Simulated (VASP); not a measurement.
Input of a VASP 6.6.1 run:

INCAR

```
PREC = Accurate ; ENCUT = 520
EDIFF = 1E-6 ; ISMEAR = 0
SIGMA = 0.1 ; LREAL = F
LASPH = T ; NELM = 80
ALGO = Fast ; ISIF = 2
LWAVE = F ; LCHARG = F
GGA = PS ; NBANDS = 30
```

Contents of KPOINTS:

```
Automatic mesh
0
Gamma
  2 2 2
```

Contents of POSCAR:

```
Ni3Ge
1.0
    3.4921308755      0.0330371922      0.0133476459
    0.0330371922      3.5189143404     -0.0344976617
    0.0133476459     -0.0344976617      3.5199447481
Ni Ge
3 1
Direct
    0.4739496166      0.0232595574      0.5124385135
   -0.0224428142      0.4625648026      0.4958186937
    0.4663278887      0.5002115001     -0.0363427871
   -0.0032233850      0.0275891387     -0.0046931609
```

Potentials or basis: VASP PAW PBE potentials, release 64 (Ni, Ge_d).

Launch:

```bash
$ cat potpaw_PBE.64/Ni/POTCAR potpaw_PBE.64/Ge_d/POTCAR > POTCAR
$ mpirun -np 1 vasp_std > vasp.out
```

Q: Predict the band gap on the k mesh.

A: Zero (band 22 reaches 10.17 eV, above the bottom of band 23 at 9.98 eV).

Q: Predict the pressure.

A: 6.6 GPa.

Q: What does it give for the largest force?

A: 2.636 eV/Å.

Forces on the atoms (eV/Å):
```
Ni   0.778 -2.081 -1.419
Ni  -0.524  2.205 -0.799
Ni   0.655  1.510  1.967
Ge  -0.910 -1.635  0.251
```

Caveat: the k points lie up to 0.90 Å⁻¹ apart; the PAW data sets were made with another functional, which shifts forces and pressure a little. Spin polarisation is off, so any magnetic state and its effect on volume and gap are missing.

Cost: the PBEsol single point behind this (4 atoms in its input) took 25 s of wall time on one MPI rank of Intel Xeon Platinum 8175M (Skylake/Cascade Lake). The host was shared with other jobs.
